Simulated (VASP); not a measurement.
# GaSb (F-43m) in VASP: notebook

The runs below take GaSb through single point, with LDA.

All numbers are computed with VASP 6.6.1; they aren't measurements. Logs are shortened: lines on timing, memory, paths and dates and some standing lists are left out, and cuts for length are marked.

## 1. The cell of the first run

The structure is cubic, space group F-43m (No. 216). Conventional cell: a = 6.096 Å, b = 6.096 Å, c = 6.096 Å, α = 90.00°, β = 90.00°, γ = 90.00°. Within 3.5 Å of Ga (site symmetry -43m) lie 4 Sb at 2.64 Å. Within 3.5 Å of Sb (site symmetry -43m) lie 4 Ga at 2.64 Å.

## 2. Single point, LDA

The input, INCAR:

```
SYSTEM = GaSb
ALGO     = Normal         ! electronic algorithm
EDIFF    = 1E-6           ! SCF threshold, eV
ENCUT    = 500            ! plane-wave cutoff, eV
GGA_COMPAT= .False.      
ISIF     = 2              ! what is computed and relaxed
ISMEAR   = 0              ! smearing method
LASPH    = .True.         ! aspherical terms in the spheres
LCHARG   = .True.         ! write CHGCAR
LELF     = .True.         ! ELF
LREAL    = .False.        ! projectors in reciprocal space
LVHAR    = .True.       
LWAVE    = .False.        ! write WAVECAR
NBANDS   = 16             ! bands
NELM     = 120            ! most SCF steps
PREC     = Accurate       ! precision mode
SIGMA    = 0.1            ! smearing width, eV
```

The input, KPOINTS:

```
k-points
0
Gamma
  6 6 6
  0 0 0
```

The input, POSCAR:

```
GaSb
1.0
    0.0000000000      3.0480000000      3.0480000000
    3.0480000000      0.0000000000      3.0480000000
    3.0480000000      3.0480000000      0.0000000000
Ga Sb
1 1
Direct
    0.0000000000      0.0000000000      0.0000000000
    0.2500000000      0.2500000000      0.2500000000
```

Potentials or basis: VASP PAW LDA potentials, release 64 (Ga_d, Sb).

Launch:

```sh
> cat potpaw_LDA.64/Ga_d/POTCAR potpaw_LDA.64/Sb/POTCAR > POTCAR
> mpirun -np 1 vasp_std > vasp.out
```

OUTCAR:

```text
SYSTEM = GaSb
   EDIFF = 1E-6
   ENCUT = 500
   ISIF = 2
   ISMEAR = 0
   LASPH = .True.
   LREAL = .False.
   NELM = 120
   PREC = Accurate

 ion  position               nearest neighbor table
   1  0.000  0.000  0.000-   2 2.64   2 2.64   2 2.64   2 2.64
   2  0.250  0.250  0.250-   1 2.64   1 2.64   1 2.64   1 2.64

  LATTYP: Found a face centered cubic cell.
 ALAT       =     6.0960000000

  Lattice vectors:

 A1 = (   0.0000000000,   3.0480000000,   3.0480000000)
 A2 = (   3.0480000000,   0.0000000000,   3.0480000000)
 A3 = (   3.0480000000,   3.0480000000,   0.0000000000)

Analysis of symmetry for initial positions (statically):
=====================================================================
 Subroutine PRICEL returns:
 Original cell was already a primitive cell.

 Routine SETGRP: Setting up the symmetry group for a
 face centered cubic supercell.

 Subroutine GETGRP returns: Found 24 space group operations
 (whereof 24 operations were pure point group operations)
 out of a pool of 48 trial point group operations.

The static configuration has the point symmetry T_d .

Analysis of symmetry for dynamics (positions and initial velocities):
=====================================================================
 Subroutine PRICEL returns:
 Original cell was already a primitive cell.

 Routine SETGRP: Setting up the symmetry group for a
 face centered cubic supercell.

 Subroutine GETGRP returns: Found 24 space group operations
 (whereof 24 operations were pure point group operations)
 out of a pool of 48 trial point group operations.

The dynamic configuration has the point symmetry T_d .

 Subroutine INISYM returns: Found 24 space group operations
 (whereof 24 operations are pure point group operations),
 and found     1 'primitive' translations

----------------------------------------------------------------------------------------

                                     Primitive cell

  volume of cell :      56.6337

  direct lattice vectors                    reciprocal lattice vectors
     0.000000000  3.048000000  3.048000000    -0.164041995  0.164041995  0.164041995
     3.048000000  0.000000000  3.048000000     0.164041995 -0.164041995  0.164041995
     3.048000000  3.048000000  0.000000000     0.164041995  0.164041995 -0.164041995

  length of vectors
     4.310522938  4.310522938  4.310522938     0.284129069  0.284129069  0.284129069

  position of ions in fractional coordinates (direct lattice)
     0.000000000  0.000000000  0.000000000
[... 68 lines left out ...]
   NELM   =    120;   NELMIN=  2; NELMDL= -5     # of ELM steps
   EDIFF  = 0.1E-05   stopping-criterion for ELM
   LREAL  =      F    real-space projection
   EDIFFG = 0.1E-04   stopping-criterion for IOM
   NSW    =      0    number of steps for IOM
   IBRION =     -1    ionic relax: 0-MD 1-quasi-New 2-CG
   NFREE  =      0    steps in history (QN), initial steepest desc. (CG)
   ISIF   =      2    stress and relaxation
   ISYM   =      2    0-nonsym 1-usesym 2-fastsym
   POTIM  = 0.5000    time-step for ionic-motion
   TEBEG  =    0.0;   TEEND  =   0.0 temperature during run
   PSTRESS=    0.0 pullay stress
   NELECT =      18.0000    total number of electrons
   NUPDOWN=      -1.0000    fix difference up-down
   EMIN   =  10.00;   EMAX   =-10.00  energy-range for DOS
   EFERMI =   0.00;   METHOD = LEGACY
   ISMEAR =     0;   SIGMA  =   0.10  broadening in eV -4-tet -1-fermi 0-gaus
   EFERMI_NEDOS =   21; number of points for ismear=-14 and -15
   IALGO  =     38    algorithm
   IMIX   =      4    mixing-type and parameters
     AMIX     =   0.40;   BMIX     =  1.00
     AMIX_MAG =   1.60;   BMIX_MAG =  1.00
  volume/ion in A,a.u.               =      28.32       191.09
  Fermi-wavevector in a.u.,A,eV,Ry     =   1.117225  2.111249 16.982684  1.248192
  Thomas-Fermi vector in A             =   2.253846
   LORBIT       =      0    0 simple, 1 ext, 2 COOP (PROOUT), +10 PAW based schemes
   GGA     = CA    functional components
   LHFCALC =     F    Hartree Fock is set to
   AEXX    =    0.0000 exact exchange contribution
   IVDW    =     0    specifies the selected vdW correction
   LEPSILON=     F    determine dielectric tensor
   LRPA    =     F    only Hartree local field effects (RPA)
 non-spin polarized calculation
 Gauss-broadening in eV      SIGMA  =   0.10
  energy-cutoff  :      500.00
  volume of cell :       56.63
 maximum number of plane-waves:      1459
   NGX = 15   NGY = 15   NGZ = 15

 number of electron      17.9999984 magnetization

 Free energy of the ion-electron system (eV)
  ---------------------------------------------------
  ext. energy  EPLUGINS =         0.00000000
  ---------------------------------------------------
  free energy    TOTEN  =        -8.63704459 eV

  energy without entropy =       -8.63624281  energy(sigma->0) =       -8.63664370

 E-fermi :   4.8364     XC(G=0):  -9.4406

 val. band max:        4.7988807690   @ k =   0.0000   0.0000   0.0000
 cond. band min:       5.1149542460   @ k =   0.5000   0.0000   0.0000
 fundamental gap:      0.3160734770
 Fermi energy:         4.8364366549

 k-point     1 :       0.0000    0.0000    0.0000
  band No.  band energies     occupation
      1     -10.3735      2.00000
      2     -10.3735      2.00000
      3     -10.3735      2.00000
      4     -10.3228      2.00000
      5     -10.3228      2.00000
      6      -6.7943      2.00000
[... 281 lines left out ...]
      3     -10.3497      2.00000
      4     -10.3309      2.00000
      5     -10.3212      2.00000
      6      -4.2674      2.00000
[... 8 lines left out ...]
     15      14.7176      0.00000
     16      16.0356      0.00000

------------------------ aborting loop because EDIFF is reached ----------------------------------------

  FORCE on cell =-STRESS in cart. coord.  units (eV):
  Direction    XX          YY          ZZ          XY          YZ          ZX
  --------------------------------------------------------------------------------------
  -------------------------------------------------------------------------------------
  Total       -0.3360024     -0.3360024     -0.3360024      0.0000000      0.0000000      0.0000000
  in kB       -9.5055679     -9.5055679     -9.5055679      0.0000000      0.0000000      0.0000000
  external PRESSURE =      -9.5055679 kB  Pullay stress =       0.0000000 kB

 VOLUME and BASIS-vectors are now :
 -----------------------------------------------------------------------------
  energy-cutoff  :      500.00
  volume of cell :       56.63
      direct lattice vectors                 reciprocal lattice vectors
     0.000000000  3.048000000  3.048000000    -0.164041995  0.164041995  0.164041995
     3.048000000  0.000000000  3.048000000     0.164041995 -0.164041995  0.164041995
     3.048000000  3.048000000  0.000000000     0.164041995  0.164041995 -0.164041995

 POSITION                                       TOTAL-FORCE (eV/Angst)
 -----------------------------------------------------------------------------------
      0.00000      0.00000      0.00000         0.000000      0.000000      0.000000
      1.52400      1.52400      1.52400        -0.000000     -0.000000     -0.000000
 -----------------------------------------------------------------------------------
    total drift:                                0.000000      0.000000      0.000000

  FREE ENERGIE OF THE ION-ELECTRON SYSTEM (eV)
  ---------------------------------------------------
  free  energy   TOTEN  =        -8.6370445904 eV

  energy  without entropy=       -8.6362428096  energy(sigma->0) =       -8.63664370
```

Run time: 13 s. Hardware: 1 thread of Intel Xeon 8481C, shared host; peak memory 0.16 GiB.

What came out:

```yaml
Free_energy: -8.6370 eV
Pressure: -1.0 GPa
Band_gap_on_the_k_mesh: zero (filled and empty bands touch)
```

Caveat: semilocal functionals underestimate gaps, and a narrow one can read as zero; spin-orbit coupling is left out, which moves the levels of the heavy elements.

## 3. Single point, LDA

This run uses another cell than the first one, of 27.67 Å³/atom.

The input, INCAR:

```
  PREC = Accurate
  ENCUT = 500
  EDIFF = 1E-6
  ISMEAR = 0
  SIGMA = 0.1
  LREAL = F
  LASPH = T
  NELM = 120
  ALGO = Normal
  ISIF = 2
  LWAVE = F
  LCHARG = F
  NBANDS = 16
  GGA_COMPAT = F
```

The input, KPOINTS:

```
Automatic mesh
0
Gamma
  12 12 12
```

The input, POSCAR:

```
GaSb
1.0
    0.0000000000      3.0247650364      3.0247650364
    3.0247650364      0.0000000000      3.0247650364
    3.0247650364      3.0247650364      0.0000000000
Ga Sb
1 1
Direct
    0.0000000000      0.0000000000      0.0000000000
    0.2500000000      0.2500000000      0.2500000000
```

Potentials or basis: VASP PAW LDA potentials, release 64 (Ga_d, Sb).

Launch:

```sh
> cat potpaw_LDA.64/Ga_d/POTCAR potpaw_LDA.64/Sb/POTCAR > POTCAR
> mpirun -np 1 vasp_std > vasp.out
```

Run time: 34 s. Hardware: 1 thread of Intel Xeon 8481C, shared host; peak memory 0.2 GiB.

Results (log left out):

```
Free energy            : -8.6738 eV
Pressure               : 0.2 GPa
Band gap on the k mesh : 0.12 eV
```

Levels at points of the mesh, in eV from the valence-band top:
```csv
k point,band 5,band 6,band 7,band 8,band 9,band 10,band 11,band 12,band 13,band 14
"(0.00, 0.00, 0.00)",-15.16,-11.76,0.00,0.00,0.00,0.12,2.74,2.74,2.74,5.64
"(0.50, 0.00, 0.00)",-15.16,-10.05,-6.57,-1.21,-1.21,0.37,3.71,3.71,6.29,9.40
"(0.50, 0.50, 0.00)",-15.15,-9.17,-7.01,-2.70,-2.70,0.80,1.10,8.80,8.80,10.19
```

Caveat: semilocal functionals underestimate gaps, and a narrow one can read as zero; spin-orbit coupling is left out, which moves the levels of the heavy elements. A k mesh can miss the band edges.

The gap in the log of VASP goes by the Fermi energy; the results here count the filled bands.